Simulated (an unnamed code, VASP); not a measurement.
# Two plane-wave programs on ZnGeP2

```
CELL_PARAMETERS angstrom
-2.66887 2.66887 5.25827
2.66887 -2.66887 5.25827
2.66887 2.66887 -5.25827
ATOMIC_POSITIONS crystal
Zn 0.75000 0.25000 0.50000
Zn 0.00000 0.00000 0.00000
Ge 0.25000 0.75000 0.50000
Ge 0.50000 0.50000 0.00000
P 0.12755 0.62500 0.00255
P 0.87500 0.87245 0.49745
P 0.37500 0.37755 0.50255
P 0.62245 0.12500 0.99745
```

Change from the starting cell: hydrostatic strain -2.0%.

Alike in both runs: task single point; functional r2SCAN; k mesh 6 × 6 × 6; no spin polarisation.

|  | VASP | unnamed code |
| --- | --- | --- |
| version | VASP 6.6.1 | unnamed code |
| potentials or method | VASP PAW PBE potentials, release 64 (Zn, Ge_d, P) | plane waves, PAW |
| plane-wave cutoff (eV) | 550 | 500 |
| occupations | gaussian, width 0.01 eV | fixed |
| valence electrons in the cell | 72 | 72 |

|  | VASP | unnamed code | unnamed code less VASP |
| --- | --- | --- | --- |
| gap on the k mesh at the Fermi level (eV) | 1.43 | 1.42 | -0.013 |
| pressure (GPa) | 5.8 | 5.9 | +0.09 |
| rms of the force components (eV/Å) | 0.006 | 0.000 | -0.0063 |

VASP's potentials were made for PBE, not for r2SCAN. Atom by atom the forces differ by 0.006 eV/Å (rms over components).

Run times:

- unnamed code: 17 s of wall time on 2 threads of an AMD EPYC 7R13 (Zen 3), started by `dft run input.yaml --threads 2 --pin off --max-ram 20275MiB --backend cpu --events-out ev --progress --plain --runs-dir out`.

Each time is that of a single run on a host shared with other jobs, which can slow it. A run may also have computed things that aren't shown. The unnamed code was a development build. These times show the scale of the cost.
